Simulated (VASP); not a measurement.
# HfC (P1) in VASP: further runs

Runs on HfC. Level: PBE. Tasks: single point.

All numbers are computed with VASP 6.6.1; they aren't measurements. Logs are shortened: lines on timing, memory, paths and dates and some standing lists are left out, and cuts for length are marked.

## Step 1: The cell of the first run

The typed cell holds 16 atoms: a = 6.598 Å, b = 6.598 Å, c = 6.598 Å, α = 60.00°, β = 60.00°, γ = 60.00°.

## Step 2: Single point, PBE

INCAR

```
  PREC = Accurate
  ENCUT = 520
  EDIFF = 1E-6
  ISMEAR = -1
  SIGMA = 0.05
  LREAL = Auto
  LASPH = T
  NELM = 120
  ALGO = Normal
  ISIF = 2
  LWAVE = F
  LCHARG = F
  GGA = PE
  NBANDS = 70
  GGA_COMPAT = F
  ISYM = -1
```

KPOINTS

```
explicit points
4
Reciprocal
  0.25000000   0.25000000   0.25000000 2
  0.25000000   0.25000000   0.75000000 2
  0.25000000   0.75000000   0.25000000 2
  0.25000000   0.75000000   0.75000000 2
```

POSCAR

```
HfC
1.0
   -4.6654486185      4.6654486185      0.0000000000
   -4.6654486185      0.0000000000      4.6654486185
    0.0000000000      4.6654486185      4.6654486185
Hf C
8 8
Direct
    0.7493556967      0.7494551512      0.7437230122
    0.2525877137      0.7527183958      0.7526210847
    0.7337182938      0.2461812558      0.7584203127
    0.7440988603      0.7562983302      0.2560092496
    0.2530690179      0.2609227107      0.7414754256
    0.2648258723      0.7543603601      0.2445369338
    0.7593375878      0.2315448284      0.2479168874
    0.2420881875      0.2476537831      0.2551990382
   -0.0021436309     -0.0061087373      0.0095943614
    0.5016699768     -0.0018891002      0.0096435528
   -0.0022949562      0.5007670625      0.0058907518
   -0.0001149943      0.0084038006      0.4956990611
    0.5016441486      0.5091184566     -0.0119053931
    0.5122679929      0.0049913742      0.4956359375
    0.0015073577      0.4959680599      0.4968856566
    0.5011164394      0.5016051384      0.5000093647
```

Potentials or basis: VASP PAW PBE potentials, release 64 (Hf_pv, C).

On the command line:

```sh
$ cat potpaw_PBE.64/Hf_pv/POTCAR potpaw_PBE.64/C/POTCAR > POTCAR
$ mpirun -np 1 vasp_std > vasp.out
```

OUTCAR:

```text
PREC = Accurate
   ENCUT = 520
   EDIFF = 1E-6
   ISMEAR = -1
   LREAL = Auto
   LASPH = T
   NELM = 120
   ISIF = 2
   GGA = PE
   ISYM = -1

 ion  position               nearest neighbor table
   1  0.749  0.749  0.744-  14 2.27  13 2.28  15 2.33  12 2.38  11 2.38  10 2.40   4 3.21   7 3.23
                             2 3.24   6 3.25   5 3.27   3 3.28   3 3.33   5 3.33   6 3.35   2 3.36
   2  0.253  0.753  0.753-  13 2.26   9 2.32  16 2.35  11 2.36  12 2.38  14 2.39   1 3.24   4 3.26
                             3 3.26   8 3.27   5 3.28   6 3.29   6 3.31   5 3.32   8 3.33   4 3.34
   3  0.734  0.246  0.758-  10 2.24  16 2.29  13 2.30  12 2.34   9 2.40  15 2.42   5 3.18   4 3.26
                             2 3.26   8 3.26   7 3.27   1 3.28   1 3.33   7 3.34   8 3.34   4 3.34
   4  0.744  0.756  0.256-  14 2.28  10 2.28   9 2.29  16 2.32  15 2.33  11 2.36   7 3.16   6 3.21
                             1 3.21   3 3.26   2 3.26   8 3.28   8 3.32   2 3.34   3 3.34   1 3.39
   5  0.253  0.261  0.741-  16 2.28  15 2.32  14 2.34  11 2.35  10 2.41   9 2.44   3 3.18   6 3.27
                             1 3.27   2 3.28   8 3.29   7 3.30   7 3.30   8 3.31   2 3.32   1 3.33
   6  0.265  0.754  0.245-  10 2.24  16 2.30  13 2.34   9 2.35  12 2.36  15 2.43   4 3.21   8 3.22
                             7 3.25   1 3.25   5 3.27   2 3.29   2 3.31   5 3.33   1 3.35   7 3.36
   7  0.759  0.232  0.248-  14 2.21   9 2.22  12 2.28  11 2.37  13 2.42  16 2.44   4 3.16   1 3.23
                             6 3.25   8 3.26   3 3.27   5 3.30   5 3.30   3 3.34   8 3.34   6 3.36
   8  0.242  0.248  0.255-  12 2.25  15 2.29  11 2.30  10 2.31  14 2.39  13 2.43   6 3.22   3 3.26
                             7 3.26   2 3.27   4 3.28   5 3.29   5 3.31   4 3.32   2 3.33   3 3.34
   9  0.998  0.994  0.010-   7 2.22   4 2.29   2 2.32   6 2.35   3 2.40   5 2.44
  10  0.502  0.998  0.010-   3 2.24   6 2.24   4 2.28   8 2.31   1 2.40   5 2.41
  11  0.998  0.501  0.006-   8 2.30   5 2.35   4 2.36   2 2.36   7 2.37   1 2.38
  12  1.000  0.008  0.496-   8 2.25   7 2.28   3 2.34   6 2.36   1 2.38   2 2.38
  13  0.502  0.509  0.988-   2 2.26   1 2.28   3 2.30   6 2.34   7 2.42   8 2.43
  14  0.512  0.005  0.496-   7 2.21   1 2.27   4 2.28   5 2.34   8 2.39   2 2.39
  15  0.002  0.496  0.497-   8 2.29   5 2.32   4 2.33   1 2.33   3 2.42   6 2.43
  16  0.501  0.502  0.500-   5 2.28   3 2.29   6 2.30   4 2.32   2 2.35   7 2.44

IMPORTANT INFORMATION: All symmetrisations will be switched off!
NOSYMM: (Re-)initialisation of all symmetry stuff for point group C_1.

----------------------------------------------------------------------------------------

                                     Primitive cell

  volume of cell :     203.1001

  direct lattice vectors                    reciprocal lattice vectors
    -4.665448619  4.665448619  0.000000000    -0.107170830  0.107170830 -0.107170830
    -4.665448619  0.000000000  4.665448619    -0.107170830 -0.107170830  0.107170830
     0.000000000  4.665448619  4.665448619     0.107170830  0.107170830  0.107170830

  length of vectors
     6.597940711  6.597940711  6.597940711     0.185625322  0.185625322  0.185625322

  position of ions in fractional coordinates (direct lattice)
     0.749355697  0.749455151  0.743723012
     0.252587714  0.752718396  0.752621085
     0.733718294  0.246181256  0.758420313
     0.744098860  0.756298330  0.256009250
     0.253069018  0.260922711  0.741475426
     0.264825872  0.754360360  0.244536934
[... 8 lines left out ...]
     0.001507358  0.495968060  0.496885657
     0.501116439  0.501605138  0.500009365

  ion indices of the primitive-cell ions
   primitive index   ion index
                 1           1
                 2           2
                 3           3
                 4           4
                 5           5
                 6           6
[... 8 lines left out ...]
                15          15
                16          16

----------------------------------------------------------------------------------------

 KPOINTS: explicit points

Read explicit list of k-points.

 Found      4 k-points:

 Following reciprocal coordinates:
            Coordinates               Weight
  0.250000  0.250000  0.250000      0.250000
  0.250000  0.250000  0.750000      0.250000
  0.250000  0.750000  0.250000      0.250000
  0.250000  0.750000  0.750000      0.250000
   k-points           NKPTS =      4   k-points in BZ     NKDIM =      4   number of bands    NBANDS=     70
   number of dos      NEDOS =    301   number of ions     NIONS =     16
   total plane-waves  NPLWV = 125000
   dimension x,y,z NGX =    50 NGY =   50 NGZ =   50
   dimension x,y,z NGXF=   100 NGYF=  100 NGZF=  100
   ions per type =               8   8
   NGX,Y,Z   is equivalent  to a cutoff of  12.60, 12.60, 12.60 a.u.
   NGXF,Y,Z  is equivalent  to a cutoff of  25.20, 25.20, 25.20 a.u.
 SYSTEM =  unknown system
   PREC   = accura    normal or accurate (medium, high low for compatibility)
   ISTART =      0    job   : 0-new  1-cont  2-samecut
   ICHARG =      2    charge: 1-file 2-atom 10-const
   ISPIN  =      1    spin polarized calculation?
   LNONCOLLINEAR =      F non collinear calculations
   LSORBIT =      F    spin-orbit coupling
   LASPH  =      T    aspherical Exc in radial PAW
   ENCUT  =  520.0 eV  38.22 Ry    6.18 a.u.  12.27 12.27 12.27*2*pi/ulx,y,z
   NELM   =    120;   NELMIN=  2; NELMDL= -5     # of ELM steps
   EDIFF  = 0.1E-05   stopping-criterion for ELM
   LREAL  =      T    real-space projection
   EDIFFG = 0.1E-04   stopping-criterion for IOM
   NSW    =      0    number of steps for IOM
   IBRION =     -1    ionic relax: 0-MD 1-quasi-New 2-CG
   NFREE  =      0    steps in history (QN), initial steepest desc. (CG)
   ISIF   =      2    stress and relaxation
   ISYM   =     -1    0-nonsym 1-usesym 2-fastsym
   POTIM  = 0.5000    time-step for ionic-motion
   TEBEG  =    0.0;   TEEND  =   0.0 temperature during run
   PSTRESS=    0.0 pullay stress
   NELECT =     112.0000    total number of electrons
   NUPDOWN=      -1.0000    fix difference up-down
   EMIN   =  10.00;   EMAX   =-10.00  energy-range for DOS
   EFERMI =   0.00;   METHOD = LEGACY
   ISMEAR =    -1;   SIGMA  =   0.05  broadening in eV -4-tet -1-fermi 0-gaus
   EFERMI_NEDOS =   21; number of points for ismear=-14 and -15
   IALGO  =     38    algorithm
   IMIX   =      4    mixing-type and parameters
     AMIX     =   0.40;   BMIX     =  1.00
     AMIX_MAG =   1.60;   BMIX_MAG =  1.00
  volume/ion in A,a.u.               =      12.69        85.66
  Fermi-wavevector in a.u.,A,eV,Ry     =   1.342489  2.536937 24.521466  1.802277
  Thomas-Fermi vector in A             =   2.470639
   LORBIT       =      0    0 simple, 1 ext, 2 COOP (PROOUT), +10 PAW based schemes
   GGA     = PE    functional components
   LHFCALC =     F    Hartree Fock is set to
   AEXX    =    0.0000 exact exchange contribution
   IVDW    =     0    specifies the selected vdW correction
   LEPSILON=     F    determine dielectric tensor
   LRPA    =     F    only Hartree local field effects (RPA)
 non-spin polarized calculation
  energy-cutoff  :      520.00
  volume of cell :      203.10
 maximum number of plane-waves:      5467
 NGX is ok and might be reduce to    50

 number of electron     112.0000004 magnetization

 Free energy of the ion-electron system (eV)
  ---------------------------------------------------
  ext. energy  EPLUGINS =         0.00000000
  ---------------------------------------------------
  free energy    TOTEN  =      -167.52353118 eV

  energy without entropy =     -167.52016622  energy(sigma->0) =     -167.52184870

 E-fermi :   5.8661     XC(G=0): -12.2278

 val. band max:        5.6189061087   @ k =   0.2500   0.2500   0.2500
 cond. band min:       6.0951449292   @ k =   0.2500   0.2500   0.2500
 fundamental gap:      0.4762388205
 Fermi energy:         5.8661485810

 k-point     1 :       0.2500    0.2500    0.2500
  band No.  band energies     occupation
      1     -24.3721      2.00000
      2     -24.3638      2.00000
      3     -24.3553      2.00000
      4     -24.3382      2.00000
      5     -24.2836      2.00000
      6     -24.2800      2.00000
[... 60 lines left out ...]
     67      10.3255      0.00000
     68      10.3628      0.00000

 k-point     2 :       0.2500    0.2500    0.7500
  band No.  band energies     occupation
      1     -24.3060      2.00000
      2     -24.2879      2.00000
      3     -24.2679      2.00000
      4     -24.2150      2.00000
      5     -24.2084      2.00000
      6     -24.1880      2.00000
[... 60 lines left out ...]
     67       9.8197      0.00000
     68      10.6330      0.00000

 k-point     3 :       0.2500    0.7500    0.2500
  band No.  band energies     occupation
      1     -24.3024      2.00000
      2     -24.2620      2.00000
      3     -24.2564      2.00000
      4     -24.2339      2.00000
      5     -24.2265      2.00000
      6     -24.1950      2.00000
[... 60 lines left out ...]
     67       9.8247      0.00000
     68      10.6071      0.00000

 k-point     4 :       0.2500    0.7500    0.7500
  band No.  band energies     occupation
      1     -24.3050      2.00000
      2     -24.2794      2.00000
      3     -24.2573      2.00000
      4     -24.2266      2.00000
      5     -24.2148      2.00000
      6     -24.1972      2.00000
[... 60 lines left out ...]
     67       9.8242      0.00000
     68      10.6259      0.00000
 [bands above 68 left out]

------------------------ aborting loop because EDIFF is reached ----------------------------------------

  FORCE on cell =-STRESS in cart. coord.  units (eV):
  Direction    XX          YY          ZZ          XY          YZ          ZX
  --------------------------------------------------------------------------------------
  -------------------------------------------------------------------------------------
  Total       -0.2858186     -1.8858309     -2.2261312      2.2017048     -2.2911305      2.2546097
  in kB       -2.2547111    -14.8765797    -17.5610755     17.3683851    -18.0738292     17.7857312
  external PRESSURE =     -11.5641221 kB  Pullay stress =       0.0000000 kB

 VOLUME and BASIS-vectors are now :
 -----------------------------------------------------------------------------
  energy-cutoff  :      520.00
  volume of cell :      203.10
      direct lattice vectors                 reciprocal lattice vectors
    -4.665448619  4.665448619  0.000000000    -0.107170830  0.107170830 -0.107170830
    -4.665448619  0.000000000  4.665448619    -0.107170830 -0.107170830  0.107170830
     0.000000000  4.665448619  4.665448619     0.107170830  0.107170830  0.107170830

 POSITION                                       TOTAL-FORCE (eV/Angst)
 -----------------------------------------------------------------------------------
     -6.99262      6.96588      6.96635        -0.219327      1.040430     -0.150592
     -4.69020      4.68975      7.02308         0.737124     -0.578347      0.310677
     -4.57167      6.96150      4.68692        -1.567683      0.632733     -0.180940
     -7.00003      4.66595      4.72287         0.202188      0.657471     -1.555343
     -2.39800      4.64000      4.67664         0.889255     -0.156260      0.050539
     -4.75496      2.37641      4.66030         1.351711     -0.498405     -0.301907
[... 8 lines left out ...]
     -2.32095      2.32523      4.63211        -0.201464      0.301712      0.709775
     -4.67815      4.67070      4.67298         0.209118     -0.111212      0.080941
 -----------------------------------------------------------------------------------
    total drift:                               -0.001259      0.006996      0.001894

  FREE ENERGIE OF THE ION-ELECTRON SYSTEM (eV)
  ---------------------------------------------------
  free  energy   TOTEN  =      -167.5235311833 eV

  energy  without entropy=     -167.5201662154  energy(sigma->0) =     -167.52184870
```

Wall time 3.2 min (1 thread of AMD EPYC 7R43 (Zen 3), shared host); peak memory 0.32 GiB.

Results:

| Item | Value |
| --- | --- |
| Free energy | -167.5235 eV |
| Pressure | -1.2 GPa |
| Largest force | 2.140 eV/Å |
| Band gap on the k mesh | 0.48 eV |

Forces in eV/Å, atoms in the order of the input:
```
Hf  -0.219  1.040 -0.151
Hf   0.737 -0.578  0.311
Hf  -1.568  0.633 -0.181
Hf   0.202  0.657 -1.555
Hf   0.889 -0.156  0.051
Hf   1.352 -0.498 -0.302
Hf  -1.425 -0.711  1.430
Hf  -0.801 -0.386  0.430
C   -0.700 -0.379 -0.470
C   -0.087 -0.763 -0.213
C   -0.371 -0.061 -0.405
C    0.492  0.553 -0.232
C    0.420  0.706  0.189
C    1.071 -0.247  0.308
C   -0.201  0.302  0.710
C    0.209 -0.111  0.081
```

Stress tensor (GPa, compression positive):
```
-0.23  1.74  1.78
 1.74 -1.49 -1.81
 1.78 -1.81 -1.76
```

Caveat: the atoms stand as in a frame of molecular dynamics; spin-orbit coupling is left out, which moves the levels of the heavy elements; a shifted mesh leaves out Γ, where band edges can lie; forces of over 1 eV/Å act on the atoms, so gaps and moduli don't describe the material at rest. A k mesh can miss the band edges.

## Step 3: Single point, PBE

INCAR

```
PREC = Accurate ; ENCUT = 520
EDIFF = 1E-6 ; ISMEAR = -1
SIGMA = 0.05 ; LREAL = Auto
LASPH = T ; NELM = 120
ALGO = Normal ; ISIF = 2
LWAVE = F ; LCHARG = F
GGA = PE ; NBANDS = 70
GGA_COMPAT = F ; ISYM = -1
```

KPOINTS is that of step 2.

POSCAR

```
HfC
1.0
   -4.6654486185      4.6654486185      0.0000000000
   -4.6654486185      0.0000000000      4.6654486185
    0.0000000000      4.6654486185      4.6654486185
Hf C
8 8
Direct
    0.7563834239      0.7433891751      0.7441533031
    0.2445933057      0.7554697926      0.7579966664
    0.7345411514      0.2475622592      0.7586224369
    0.7507765676      0.7475430093      0.2566693148
    0.2487071651      0.2655803549      0.7390499354
    0.2681281271      0.7504339424      0.2430396501
    0.7625826134      0.2362685971      0.2429989252
    0.2352588336      0.2543498165      0.2566396284
   -0.0013722153      0.0059374783     -0.0065427792
    0.4948639860      0.0061733613     -0.0080987924
   -0.0000326871      0.4982655882      0.0015658730
   -0.0011677334     -0.0072306015      0.5070982865
    0.5037055795      0.4804816607      0.0258265624
    0.4892846726     -0.0076756820      0.4989364776
   -0.0076069855      0.5157879117      0.4986137862
    0.5078940299      0.4993906675      0.4949342901
```

Potentials or basis: VASP PAW PBE potentials, release 64 (Hf_pv, C).

On the command line:

```sh
$ cat potpaw_PBE.64/Hf_pv/POTCAR potpaw_PBE.64/C/POTCAR > POTCAR
$ mpirun -np 1 vasp_std > vasp.out
```

OUTCAR:

```text
PREC = Accurate
   ENCUT = 520
   EDIFF = 1E-6
   ISMEAR = -1
   LREAL = Auto
   LASPH = T
   NELM = 120
   ISIF = 2
   GGA = PE
   ISYM = -1

 ion  position               nearest neighbor table
   1  0.756  0.743  0.744-  15 2.21  12 2.30  11 2.34  10 2.38  14 2.39  13 2.41   5 3.20   4 3.22
                             6 3.26   7 3.28   2 3.29   3 3.30   3 3.30   2 3.31   7 3.32   6 3.34
   2  0.245  0.755  0.758-  14 2.25   9 2.27  12 2.32  11 2.34  16 2.42  13 2.46   6 3.26   4 3.27
                             5 3.28   3 3.29   1 3.29   8 3.30   8 3.30   3 3.31   1 3.31   5 3.32
   3  0.735  0.248  0.759-  10 2.24  16 2.29   9 2.33  13 2.34  12 2.36  15 2.45   5 3.21   7 3.25
                             8 3.29   2 3.29   4 3.29   1 3.30   1 3.30   4 3.31   2 3.31   8 3.31
   4  0.751  0.748  0.257-  15 2.26  14 2.28  16 2.29  11 2.35   9 2.36  10 2.43   7 3.22   6 3.22
                             1 3.22   8 3.23   2 3.27   3 3.29   3 3.31   2 3.32   8 3.37   1 3.38
   5  0.249  0.266  0.739-  16 2.30  11 2.31  15 2.32  10 2.33   9 2.38  14 2.40   1 3.20   3 3.21
                             6 3.24   8 3.27   7 3.27   2 3.28   2 3.32   7 3.34   8 3.34   6 3.36
   6  0.268  0.750  0.243-  10 2.25  13 2.28  16 2.29  12 2.37  15 2.39   9 2.42   4 3.22   5 3.24
                             1 3.26   2 3.26   8 3.27   7 3.27   7 3.33   2 3.34   8 3.34   1 3.34
[... 436 lines left out ...]
     68      10.6192      0.00000
 [bands above 68 left out]

------------------------ aborting loop because EDIFF is reached ----------------------------------------

  FORCE on cell =-STRESS in cart. coord.  units (eV):
  Direction    XX          YY          ZZ          XY          YZ          ZX
  --------------------------------------------------------------------------------------
  -------------------------------------------------------------------------------------
  Total       -1.7104685     -1.5632859     -1.3269182      2.1791766     -2.6351828      2.3406326
  in kB      -13.4932146    -12.3321487    -10.4675372     17.1906688    -20.7879230     18.4643323
  external PRESSURE =     -12.0976335 kB  Pullay stress =       0.0000000 kB

 VOLUME and BASIS-vectors are now :
 -----------------------------------------------------------------------------
  energy-cutoff  :      520.00
  volume of cell :      203.10
      direct lattice vectors                 reciprocal lattice vectors
    -4.665448619  4.665448619  0.000000000    -0.107170830  0.107170830 -0.107170830
    -4.665448619  0.000000000  4.665448619    -0.107170830 -0.107170830  0.107170830
     0.000000000  4.665448619  4.665448619     0.107170830  0.107170830  0.107170830

 POSITION                                       TOTAL-FORCE (eV/Angst)
 -----------------------------------------------------------------------------------
     -6.99711      7.00068      6.94005         0.032014      0.101675      1.033761
     -4.66574      4.67753      7.06100         0.102090     -0.327284     -0.437617
     -4.58195      6.96628      4.69430        -0.639017      0.329370     -0.340573
     -6.99033      4.70019      4.68510         0.013565     -0.483001     -0.143677
     -2.39938      4.60833      4.68705         0.694957      0.633664     -0.363606
     -4.75205      2.38483      4.63500         0.853814     -0.545825      0.127471
[... 8 lines left out ...]
     -7.03634      6.95622      4.73264         0.407458      0.426506     -0.945688
     -4.69943      4.67864      4.63897         0.542002     -0.068572      0.350464
 -----------------------------------------------------------------------------------
    total drift:                                0.012838     -0.002048      0.003674

  FREE ENERGIE OF THE ION-ELECTRON SYSTEM (eV)
  ---------------------------------------------------
  free  energy   TOTEN  =      -167.4735783888 eV

  energy  without entropy=     -167.4711310069  energy(sigma->0) =     -167.47235470
```

Wall time 3.2 min (1 thread of AMD EPYC 7R43 (Zen 3), shared host); peak memory 0.32 GiB.

What came out:

| Item | Value |
| --- | --- |
| Free energy | -167.4736 eV |
| Pressure | -1.2 GPa |
| Largest force | 1.929 eV/Å |
| Band gap on the k mesh | 0.52 eV |

Forces on the atoms (eV/Å):
```
Hf   0.032  0.102  1.034
Hf   0.102 -0.327 -0.438
Hf  -0.639  0.329 -0.341
Hf   0.014 -0.483 -0.144
Hf   0.695  0.634 -0.364
Hf   0.854 -0.546  0.127
Hf   0.079 -0.123  1.169
Hf  -0.360  0.736 -0.425
C    0.326  0.488 -0.139
C    0.074  0.442  0.065
C   -0.027 -0.250 -0.220
C   -0.417 -0.198  0.165
C   -0.882 -1.695 -0.265
C   -0.799  0.533  0.370
C    0.407  0.427 -0.946
C    0.542 -0.069  0.350
```

Caveat: the atoms stand as in a frame of molecular dynamics; spin-orbit coupling is left out, which moves the levels of the heavy elements; a shifted mesh leaves out Γ, where band edges can lie; forces of over 1 eV/Å act on the atoms, so gaps and moduli don't describe the material at rest. A k mesh can miss the band edges.
